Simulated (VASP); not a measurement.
## CdS: single point with PBE

CdS:

```
Cd S
1.0
     3.29305    0.00000    0.00000
    -1.64652    2.85186    0.00000
     0.00000    0.00000    7.09705
Cd S
2 2
Direct
  0.66667 0.33333 0.53320
  0.33333 0.66667 0.03320
  0.66667 0.33333 0.84380
  0.33333 0.66667 0.34380
```

| Property | Result |
| --- | --- |
| Program | VASP 6.6.1 |
| Task | single point |
| Functional | PBE |
| Potentials or basis | VASP PAW PBE potentials, release 64 (Cd_sv_GW, S) |
| Cutoff | 630 eV |
| k mesh | 9 × 9 × 4 |
| Occupations | gaussian, width 0.02 eV |
| Spin | no spin polarisation |

```
Pressure               : 49.6 GPa
Largest force          : 0.013 eV/Å
Band gap on the k mesh : zero (filled and empty bands touch)
```

Forces in eV/Å, atoms in the order of the input:
```
Cd   0.000  0.000  0.013
Cd   0.000  0.000  0.013
S    0.000  0.000 -0.013
S    0.000  0.000 -0.013
```

Stress tensor (GPa, compression positive):
```
49.61  0.00  0.00
 0.00 49.61  0.00
 0.00  0.00 49.70
```

Levels at points of the mesh, in eV from the Fermi level:
```
           k point  band 22  band 23  band 24  band 25  band 26  band 27  band 28  band 29  band 30  band 31
(0.00, 0.00, 0.00)    -3.09    -1.02    -1.02    -0.08     0.00     0.00     4.91     5.33     6.48     7.82
(0.00, 0.00, 0.50)    -6.33    -0.54    -0.54    -0.54    -0.54     3.10     3.10     5.82     5.82     8.19
```

Run time: 53 s on 1 thread of Intel(R) Xeon(R) 6975P-C (Granite Rapids), on a shared host, peak memory 0.27 GiB.

Caveat: the cell stands under pressure; semilocal functionals underestimate gaps, and a narrow one can read as zero.
